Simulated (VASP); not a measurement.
Here is a VASP 6.6.1 calculation.

Contents of INCAR:

```
PREC     = Accurate       # precision mode
ENCUT    = 520            # plane-wave cutoff, eV
EDIFF    = 1E-6           # SCF threshold, eV
ISMEAR   = 0              # smearing method
SIGMA    = 0.05           # smearing width, eV
LREAL    = False          # projectors in reciprocal space
LASPH    = True           # aspherical terms in the spheres
NELM     = 80             # most SCF steps
ALGO     = Normal         # electronic algorithm
ISIF     = 2              # what is computed and relaxed
LWAVE    = False          # write WAVECAR
LCHARG   = False          # write CHGCAR
GGA      = PS             # functional
NBANDS   = 30             # bands
```

The input KPOINTS:

```
Automatic mesh
0
Gamma
  6 6 6
```

File POSCAR:

```
CsPbBr3
1.0
    5.8699999710      0.0000000000      0.0000000000
    0.0000000000      5.8699999710      0.0000000000
    0.0000000000      0.0000000000      5.8699999710
Cs Pb Br
1 1 3
Direct
    0.0000000000      0.0000000000      0.0000000000
    0.5000000000      0.5000000000      0.5000000000
    0.0000000000      0.5000000000      0.5000000000
    0.5000000000      0.5000000000      0.0000000000
    0.5000000000      0.0000000000      0.5000000000
```

Potentials or basis: VASP PAW PBE potentials, release 64 (Cs_sv, Pb_d, Br).

Run with:

```sh
$ cat potpaw_PBE.64/Cs_sv/POTCAR potpaw_PBE.64/Pb_d/POTCAR potpaw_PBE.64/Br/POTCAR > POTCAR
$ mpirun -np 1 vasp_std > vasp.out
```

**Question.** Predict the band gap on the k mesh.

**Answer.** 1.43 eV.

**Question.** What does it give for the pressure?

**Answer.** 0.0 GPa.

Caveat: the PAW data sets were made with another functional, which shifts forces and pressure a little; spin-orbit coupling is left out, which moves the levels of the heavy elements. A k mesh can miss the band edges.

The PBEsol single point behind this (5 atoms in its input) needed 2.1 min on one MPI rank of Intel Xeon Platinum 8259CL (Skylake/Cascade Lake). The host was shared, so the time is rough.
